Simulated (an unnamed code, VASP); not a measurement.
**Two plane-wave programs on SbRh**

The input INCAR:

```
SYSTEM = SbRh
  ALGO = Normal
  EDIFF = 1E-8
  ENCUT = 400
  GGA = PE
  GGA_COMPAT = .False.
  ISIF = 2
  ISMEAR = -1
  LASPH = .True.
  LCHARG = .False.
  LEFG = .True.
  LREAL = .False.
  LWAVE = .False.
  NBANDS = 17
  NELM = 120
  PREC = Accurate
  SIGMA = 0.08
```

The input KPOINTS:

```
k-points
0
Gamma
  12 12 12
  0 0 0
```

The input POSCAR:

```
SbRh
1.0
    0.0000000000      2.7299480134      2.7299480134
    2.7299480134      0.0000000000      2.7299480134
    2.7299480134      2.7299480134      0.0000000000
Rh Sb
1 1
Direct
    0.0000000000      0.0000000000      0.0000000000
    0.5000000000      0.5000000000      0.5000000000
```

Input for the unnamed code:

```yaml
crystal:
  lattice:
    - [0.0, 2.7299480134, 2.7299480134]
    - [2.7299480134, 0.0, 2.7299480134]
    - [2.7299480134, 2.7299480134, 0.0]
  atoms:
    - { symbol: Rh, position: [0.0, 0.0, 0.0] }
    - { symbol: Sb, position: [0.5, 0.5, 0.5] }
kpoints:
  mp_grid: { grid: [12, 12, 12] }
scf:
  occupations: { method: fermi_dirac, width: 0.08 }
hamiltonian:
  xc: pbe
  pseudopotentials: { kind: paw }
output:
  forces: true
  stress: true
  eigenvalues: true
  efg: { contact_densities: true }
```

Alike in both runs: task electric field gradients; functional PBE; k mesh 12 × 12 × 12; occupations fermi-dirac, width 0.08 eV; no spin polarisation.

|  | VASP | unnamed code |
| --- | --- | --- |
| version | VASP 6.6.1 | unnamed code |
| potentials or method | VASP PAW PBE potentials, release 64 (Rh_pv, Sb) | PAW with the unnamed code's default frozen-core files, scalar-relativistic |
| plane-wave cutoff (eV) | 400 | 420 |
| valence electrons in the cell | 20 | 32 |

```csv
,VASP,unnamed code,unnamed code less VASP
pressure (GPa),-3.1,-2.4,+0.74
```

VASP's potentials hold 20 valence electrons a cell and the unnamed code's 32, so a difference there can come from the potentials and not from the codes.

Neither program's run includes spin-orbit coupling.
